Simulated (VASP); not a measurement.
Set up this calculation in VASP 6.6.1, as the native input.

| Item | Value |
| --- | --- |
| Task | single point |
| Functional | PBEsol |
| Potentials or basis | VASP PAW PBE potentials, release 64 (Sn_d, Te) |
| Cutoff | 500 eV |
| k mesh | 10 × 10 × 10 |
| Occupations | fermi-dirac, width 0.01 eV |
| Spin | non-collinear spin, zero start, spin-orbit coupling |
| Starting moments | [[0.0, 0.0, 0.0], [0.0, 0.0, 0.0]] μB |
| Dipole correction | no |
| Further INCAR settings | ALGO = Normal; EDIFF = 1e-06; NBANDS = 32 |

The structure of SnTe lies in POSCAR:

```
SnTe
1.0
    3.1442354006      3.1442354006      0.0000000000
   -3.1442354006      3.1442354006      0.0000000000
    0.0000000000      3.1442354006      3.1442354006
Sn Te
1 1
Direct
    0.0000000000      0.0000000000      0.0000000000
    0.5000000000      0.5000000000      0.0000000000
```

One way to write it, as run:

INCAR

```
PREC = Accurate ; ENCUT = 500
EDIFF = 1E-6 ; ISMEAR = -1
SIGMA = 0.01 ; LREAL = F
LASPH = T ; NELM = 200
ALGO = Normal ; ISIF = 2
LWAVE = F ; LCHARG = T
MAGMOM = 0 0 0 0 0 0 ; LORBIT = 11
LSORBIT = T ; GGA_COMPAT = F
LORBMOM = T ; GGA = PS
LVHAR = T ; NBANDS = 32
```

KPOINTS

```
regular mesh
0
Gamma
  10 10 10
```

Potentials or basis: VASP PAW PBE potentials, release 64 (Sn_d, Te).

The run is started by

```sh
$ cat potpaw_PBE.64/Sn_d/POTCAR potpaw_PBE.64/Te/POTCAR > POTCAR
$ mpirun -np 1 vasp_ncl > vasp.out
```

It gave:

```
Pressure                                              : 0.0 GPa
Net moment                                            : 0.00 μB per cell
Valence electrons inside the program's atomic spheres : Sn 12.10; Te 3.37
```

Caveat: the PAW data sets were made with another functional, which shifts forces and pressure a little.

Wall time 3.3 min on 1 thread of AMD EPYC 9755 128-Core Processor, on a shared host, peak memory 0.34 GiB.
